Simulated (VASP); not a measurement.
# Be (Fm-3m) in VASP: relaxation of cell and atoms with PBEsol

Aim: the relaxation of cell and atoms of Be with PBEsol.

All numbers are computed with VASP 6.6.1; they aren't measurements. Logs are shortened: lines on timing, memory, paths and dates and some standing lists are left out, and cuts for length are marked.

## (1) The cell of the first run

The structure is cubic, space group Fm-3m (No. 225). Conventional cell: a = 3.153 Å, b = 3.153 Å, c = 3.153 Å, α = 90.00°, β = 90.00°, γ = 90.00°. Within 2.9 Å of Be (site symmetry m-3m) lie 12 Be at 2.23 Å.

This isn't the form of Be at room conditions, which is hcp.

## (2) Relaxation of cell and atoms, PBEsol

Input file INCAR:

```
ALGO = Normal
EDIFF = 1E-7
EDIFFG = -0.005
ENCUT = 600
GGA = PS
GGA_COMPAT = F
IBRION = 2
ISIF = 3
ISMEAR = -1
LASPH = T
LCHARG = F
LREAL = F
LWAVE = F
NELM = 120
NELMIN = 4
NSW = 60
PREC = Accurate
SIGMA = 0.05
```

Input file KPOINTS:

```
k-points
0
Gamma
  22 22 22
```

Input file POSCAR:

```
Be
1.0
    0.0000000000      1.5766799912      1.5766799912
    1.5766799912      0.0000000000      1.5766799912
    1.5766799912      1.5766799912      0.0000000000
Be
1
Direct
    0.0000000000      0.0000000000      0.0000000000
```

Potentials or basis: VASP PAW PBE potentials, release 64 (Be).

Launch:

```sh
> cat potpaw_PBE.64/Be/POTCAR > POTCAR
> mpirun -np 1 vasp_std > vasp.out
```

OUTCAR:

```text
EDIFF = 1E-7
   EDIFFG = -0.005
   ENCUT = 600
   GGA = PS
   IBRION = 2
   ISIF = 3
   ISMEAR = -1
   LASPH = T
   LREAL = F
   NELM = 120
   NELMIN = 4
   NSW = 60
   PREC = Accurate

 ion  position               nearest neighbor table
   1  0.000  0.000  0.000-

  LATTYP: Found a face centered cubic cell.
 ALAT       =     3.1533599824

  Lattice vectors:

 A1 = (   0.0000000000,   1.5766799912,   1.5766799912)
 A2 = (   1.5766799912,   0.0000000000,   1.5766799912)
 A3 = (   1.5766799912,   1.5766799912,   0.0000000000)

Analysis of symmetry for initial positions (statically):
=====================================================================
 Subroutine PRICEL returns:
 Original cell was already a primitive cell.

 Routine SETGRP: Setting up the symmetry group for a
 face centered cubic supercell.

 Subroutine GETGRP returns: Found 48 space group operations
 (whereof 48 operations were pure point group operations)
 out of a pool of 48 trial point group operations.

The static configuration has the point symmetry O_h .

Analysis of symmetry for dynamics (positions and initial velocities):
=====================================================================
 Subroutine PRICEL returns:
 Original cell was already a primitive cell.

 Routine SETGRP: Setting up the symmetry group for a
 face centered cubic supercell.

 Subroutine GETGRP returns: Found 48 space group operations
 (whereof 48 operations were pure point group operations)
 out of a pool of 48 trial point group operations.

The dynamic configuration has the point symmetry O_h .

 Subroutine INISYM returns: Found 48 space group operations
 (whereof 48 operations are pure point group operations),
 and found     1 'primitive' translations

----------------------------------------------------------------------------------------

                                     Primitive cell

[... 140 lines left out ...]

  FORCE on cell =-STRESS in cart. coord.  units (eV):
  Direction    XX          YY          ZZ          XY          YZ          ZX
  --------------------------------------------------------------------------------------
  -------------------------------------------------------------------------------------
  Total       -0.0118522     -0.0118522     -0.0118522      0.0000000      0.0000000      0.0000000
  in kB       -2.4224206     -2.4224206     -2.4224206      0.0000000      0.0000000      0.0000000
  external PRESSURE =      -2.4224206 kB  Pullay stress =       0.0000000 kB

 VOLUME and BASIS-vectors are now :
 -----------------------------------------------------------------------------
  energy-cutoff  :      600.00
  volume of cell :        7.84
      direct lattice vectors                 reciprocal lattice vectors
     0.000000000  1.576679991  1.576679991    -0.317122056  0.317122056  0.317122056
     1.576679991  0.000000000  1.576679991     0.317122056 -0.317122056  0.317122056
     1.576679991  1.576679991  0.000000000     0.317122056  0.317122056 -0.317122056

 POSITION                                       TOTAL-FORCE (eV/Angst)
 -----------------------------------------------------------------------------------
      0.00000      0.00000      0.00000        -0.000000      0.000000      0.000000
 -----------------------------------------------------------------------------------
    total drift:                                0.000000      0.000000      0.000000

  FREE ENERGIE OF THE ION-ELECTRON SYSTEM (eV)
  ---------------------------------------------------
  free  energy   TOTEN  =        -3.9200341267 eV

  energy  without entropy=       -3.9193384524  energy(sigma->0) =       -3.91968629

--------------------------------------- Ionic step        2  -------------------------------------------

 number of electron       2.0000000 magnetization

 Free energy of the ion-electron system (eV)
  ---------------------------------------------------
  ext. energy  EPLUGINS =         0.00000000
  ---------------------------------------------------
  free energy    TOTEN  =        -3.92004618 eV

  energy without entropy =       -3.91935035  energy(sigma->0) =       -3.91969827

 E-fermi :   7.6755     XC(G=0): -10.6455

 val. band max:        7.6459020757   @ k =   0.5000   0.0000   0.0000
 cond. band min:       7.7078305579   @ k =  -0.4545   0.0909   0.0455
 fundamental gap:      0.0619284822
 Fermi energy:         7.6754981256

 k-point     1 :       0.0000    0.0000    0.0000
  band No.  band energies     occupation
      1      -4.3036      2.00000
      2      27.1386      0.00000
      3      27.1386      0.00000
      4      27.1386      0.00000
      5      36.8346      0.00000
[... 177 lines left out ...]
 k-point    24 :      -0.4545    0.0455    0.0000
  band No.  band energies     occupation
      1       2.1543      2.00000
      2       7.9254      0.01342
      3      23.7252      0.00000
      4      24.0968      0.00000
      5      32.5887      0.00000

 [... further k-points ...]

------------------------ aborting loop because EDIFF is reached ----------------------------------------

  FORCE on cell =-STRESS in cart. coord.  units (eV):
  Direction    XX          YY          ZZ          XY          YZ          ZX
  --------------------------------------------------------------------------------------
  -------------------------------------------------------------------------------------
  Total       -0.0016640     -0.0016640     -0.0016640      0.0000000      0.0000000      0.0000000
  in kB       -0.3406829     -0.3406829     -0.3406829      0.0000000      0.0000000      0.0000000
  external PRESSURE =      -0.3406829 kB  Pullay stress =       0.0000000 kB

 VOLUME and BASIS-vectors are now :
 -----------------------------------------------------------------------------
  energy-cutoff  :      600.00
  volume of cell :        7.83
      direct lattice vectors                 reciprocal lattice vectors
     0.000000000  1.575778473  1.575778473    -0.317303484  0.317303484  0.317303484
     1.575778473  0.000000000  1.575778473     0.317303484 -0.317303484  0.317303484
     1.575778473  1.575778473 -0.000000000     0.317303484  0.317303484 -0.317303484

 POSITION                                       TOTAL-FORCE (eV/Angst)
 -----------------------------------------------------------------------------------
      1.57578      0.00000      1.57578         0.000000     -0.000000     -0.000000
 -----------------------------------------------------------------------------------
    total drift:                               -0.000000      0.000000     -0.000000

  FREE ENERGIE OF THE ION-ELECTRON SYSTEM (eV)
  ---------------------------------------------------
  free  energy   TOTEN  =        -3.9200461815 eV

  energy  without entropy=       -3.9193503546  energy(sigma->0) =       -3.91969827

 reached required accuracy - stopping structural energy minimisation
```

OSZICAR:

```text
N       E                     dE             d eps       ncg     rms          rms(c)
DAV:   1    -0.175009221552E+01   -0.17501E+01   -0.12703E+03  3470   0.372E+02
DAV:   2    -0.392524535895E+01   -0.21752E+01   -0.19312E+01  4455   0.425E+01
DAV:   3    -0.393374374010E+01   -0.84984E-02   -0.84962E-02  3910   0.237E+00
DAV:   4    -0.393374774569E+01   -0.40056E-05   -0.40055E-05  4550   0.544E-02
DAV:   5    -0.393374774728E+01   -0.15931E-08   -0.14617E-08  4035   0.553E-04    0.815E-01
DAV:   6    -0.392389137719E+01    0.98564E-02   -0.79580E-04  3365   0.439E-01    0.497E-01
DAV:   7    -0.392003772186E+01    0.38537E-02   -0.83241E-04  3320   0.445E-01    0.944E-03
DAV:   8    -0.392003358074E+01    0.41411E-05   -0.99817E-07  3875   0.126E-02    0.328E-03
DAV:   9    -0.392003421468E+01   -0.63394E-06   -0.21965E-07  3945   0.420E-03    0.368E-04
DAV:  10    -0.392003412666E+01    0.88020E-07   -0.18603E-09  2090   0.442E-04
   1 F= -.39200341E+01 E0= -.39196863E+01  d E =-.392003E+01
       N       E                     dE             d eps       ncg     rms          rms(c)
DAV:   1    -0.392004585471E+01   -0.11640E-04   -0.38724E-05  3370   0.709E-02    0.256E-03
DAV:   2    -0.392004594299E+01   -0.88275E-07   -0.29587E-08  3980   0.215E-03    0.159E-03
DAV:   3    -0.392004618352E+01   -0.24053E-06   -0.21878E-08  2655   0.239E-03    0.475E-05
DAV:   4    -0.392004618151E+01    0.20046E-08   -0.95768E-11  1640   0.106E-04
   2 F= -.39200462E+01 E0= -.39196983E+01  d E =-.120549E-04
```

It took 15 s on 1 thread of Intel Xeon (Emerald Rapids), shared host; peak memory 0.13 GiB.

What came out:

```
Free energy                           : -3.9200 eV
Relaxed volume                        : 7.83 Å³/atom
Relaxed cell                          : a = 2.228 Å, b = 2.228 Å, c = 2.228 Å, α = 60.00°, β = 60.00°, γ = 60.00°
Space group after relaxing (to 0.1 Å) : Fm-3m (No. 225)
Energy gained by relaxing             : 0.0 meV/atom
Ionic steps                           : 2
Pressure after relaxing               : 0.0 GPa
Band gap on the k mesh                : zero (bands 1 and 2 overlap by 0.70 eV)
```

Final structure:
```cif
data_structure
_symmetry_space_group_name_H-M 'P 1'
_symmetry_Int_Tables_number 1
_cell_length_a 2.2285
_cell_length_b 2.2285
_cell_length_c 2.2285
_cell_angle_alpha 60.000
_cell_angle_beta 60.000
_cell_angle_gamma 60.000
_cell_volume 7.83
loop_
_atom_site_label
_atom_site_type_symbol
_atom_site_fract_x
_atom_site_fract_y
_atom_site_fract_z
_atom_site_occupancy
Be1 Be 0.00000 0.00000 0.00000 1
```

Caveat: the PAW data sets were made with another functional, which shifts forces and pressure a little.

The gap in the log of VASP goes by the Fermi energy; the results here count the filled bands.